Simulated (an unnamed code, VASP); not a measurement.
**Two plane-wave programs on GaP**

```
Ga P
1.0
     5.50507    0.00000    0.00000
     0.00000   -5.50507    0.00000
     0.00000    0.00000   -5.50507
Ga P
4 4
Direct
  0.00000 0.00000 0.00000
  0.50000 0.50000 0.00000
  0.50000 0.00000 0.50000
  0.00000 0.50000 0.50000
  0.75524 0.75524 0.75524
  0.25000 0.25000 0.75000
  0.25000 0.75000 0.25000
  0.75000 0.25000 0.25000
```

Alike in both runs: task single point; functional PBE; k mesh 6 × 6 × 6; occupations gaussian, width 0.05 eV; no spin polarisation.

|  | VASP | unnamed code |
| --- | --- | --- |
| version | VASP 6.6.1 | unnamed code |
| potentials or method | VASP PAW PBE potentials, release 64 (Ga_d, P) | scalar-relativistic, plane waves, PAW |
| plane-wave cutoff (eV) | 500 | 420 |
| valence electrons in the cell | 72 | 72 |

```tsv
	VASP	unnamed code	unnamed code less VASP
gap on the k mesh at the Fermi level (eV)	1.54	1.55	+0.002
least direct gap on the mesh (eV)	1.56	1.56	+0.003
pressure (GPa)	0.0	0.1	+0.04
traceless stress, the component that is largest in VASP (GPa)	-0.20	-0.20	-0.003
rms of the force components (eV/Å)	0.145	0.146	+0.0010
```

Atom by atom the forces differ by 0.001 eV/Å (rms over components).

Run times:

- unnamed code: 28 s of wall time on 1 thread of an Intel Xeon Platinum 8259CL (Skylake/Cascade Lake), started by `dft run input.yaml --threads 1 --pin off --max-ram 2560MiB --backend cpu --events-out ev --progress --plain --runs-dir out`.

Each time is that of a single run on a shared host, so it is rough. A time includes anything else that the run computed. The unnamed code was a development build.
